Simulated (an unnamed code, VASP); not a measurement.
## Al3GaN4 in VASP and in the unnamed code

The input INCAR:

```
  ALGO = Normal
  EDIFF = 1E-7
  ENCUT = 520
  GGA = PE
  ISIF = 2
  ISMEAR = 0
  LASPH = T
  LCHARG = F
  LREAL = F
  LWAVE = F
  NBANDS = 31
  NELM = 80
  PREC = Accurate
  SIGMA = 0.1
```

Contents of KPOINTS:

```
k-points
0
Gamma
  6 6 2
```

Contents of POSCAR:

```
Al3GaN4
1.0
    3.3522266300      0.0000000000      0.0000000000
    0.0000000000      3.3522266300      0.0000000000
    0.0000000000      0.0000000000      9.4815287300
Al Ga N
3 1 4
Direct
    0.5000000000      0.5000000000      0.2500000000
    0.0000000000      0.0000000000      0.5000000000
    0.5000000000      0.5000000000      0.7500000000
    0.0000000000      0.0000000000      0.0000000000
    0.5000000000      0.0000000000      0.1250000000
    0.0000000000      0.5000000000      0.3750000000
    0.5000000000      0.0000000000      0.6250000000
    0.0000000000      0.5000000000      0.8750000000
```

Input for the unnamed code:

```yaml
crystal:
  lattice:
    - [3.35222663, 0.0, 0.0]
    - [0.0, 3.35222663, 0.0]
    - [0.0, 0.0, 9.48152873]
  atoms:
    - { symbol: Al, position: [0.5, 0.5, 0.25] }
    - { symbol: Al, position: [0.0, 0.0, 0.5] }
    - { symbol: Al, position: [0.5, 0.5, 0.75] }
    - { symbol: Ga, position: [0.0, 0.0, 0.0] }
    - { symbol: "N", position: [0.5, 0.0, 0.125] }
    - { symbol: "N", position: [0.0, 0.5, 0.375] }
    - { symbol: "N", position: [0.5, 0.0, 0.625] }
    - { symbol: "N", position: [0.0, 0.5, 0.875] }
basis:
  ecutwfc: 420
kpoints:
  mp_grid: { grid: [6, 6, 2] }
hamiltonian:
  xc: pbe
scf:
  occupations: { method: gaussian, width: 0.1 }
  lower_state_search: "off"
output:
  forces: true
  stress: true
  eigenvalues: true
```

Alike in both runs: task single point; functional PBE; k mesh 6 × 6 × 2; occupations gaussian, width 0.1 eV; no spin polarisation.

|  | VASP | unnamed code |
| --- | --- | --- |
| version | VASP 6.6.1 | unnamed code |
| potentials or method | VASP PAW PBE potentials, release 64 (Al, Ga_d, N), cutoff 520 eV | scalar-relativistic, plane waves, PAW |
| valence electrons in the cell | 42 | 42 |

|  | VASP | unnamed code | unnamed code less VASP |
| --- | --- | --- | --- |
| gap on the k mesh at the Fermi level (eV) | 1.78 | 1.78 | +0.001 |
| least direct gap on the mesh (eV) | 1.78 | 1.78 | +0.001 |
| pressure (GPa) | -24.7 | -24.6 | +0.08 |
| traceless stress, the component that is largest in VASP (GPa) | -0.09 | -0.09 | -0.002 |
| rms of the force components (eV/Å) | 0.262 | 0.254 | -0.0079 |

Atom by atom the forces differ by 0.008 eV/Å (rms over components).

How long it took:

- unnamed code: 6.6 s of wall time on 1 thread of an Intel Xeon at 2.7 GHz, started by `dft run input.yaml --threads 1 --pin off --max-ram 2560MiB --backend cpu --events-out ev --progress --plain --runs-dir out`.

Each time is that of a single run on a host shared with other jobs, which can slow it. A time includes anything else that the run computed. The unnamed code was a development build.
